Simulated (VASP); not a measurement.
A run of VASP 6.6.1:

Contents of INCAR:

```
ALGO     = Normal         # electronic algorithm
EDIFF    = 1E-7           # SCF threshold, eV
ENCUT    = 520            # plane-wave cutoff, eV
GGA      = PE             # functional
ISIF     = 2              # what is computed and relaxed
ISMEAR   = -1             # smearing method
LASPH    = T              # aspherical terms in the spheres
LCHARG   = F              # write CHGCAR
LREAL    = F              # projectors in reciprocal space
LWAVE    = F              # write WAVECAR
NBANDS   = 14             # bands
NELM     = 100            # most SCF steps
PREC     = Accurate       # precision mode
SIGMA    = 0.01           # smearing width, eV
```

The input KPOINTS:

```
k-points
0
Gamma
  1 1 1
```

POSCAR

```
F
1.0
   12.0000000000      0.0000000000      0.0000000000
    0.0000000000     12.3000000000      0.0000000000
    0.0000000000      0.0000000000     12.6000000000
F
2
Direct
    0.5000000000      0.5000000000      0.4438838974
    0.5000000000      0.5000000000      0.5561161026
```

Potentials or basis: VASP PAW PBE potentials, release 64 (F).

Launch:

```console
$ cat potpaw_PBE.64/F/POTCAR > POTCAR
$ mpirun -np 1 vasp_gam > vasp.out
```

Hardware: 1 thread of AMD EPYC 7R13, on a shared host.

How long does it take, and how much memory?

Wall time 2.9 min on 1 thread of AMD EPYC 7R13, with other jobs on the host, peak memory 1.2 GiB. Counts: scf iterations 21, k points 1.
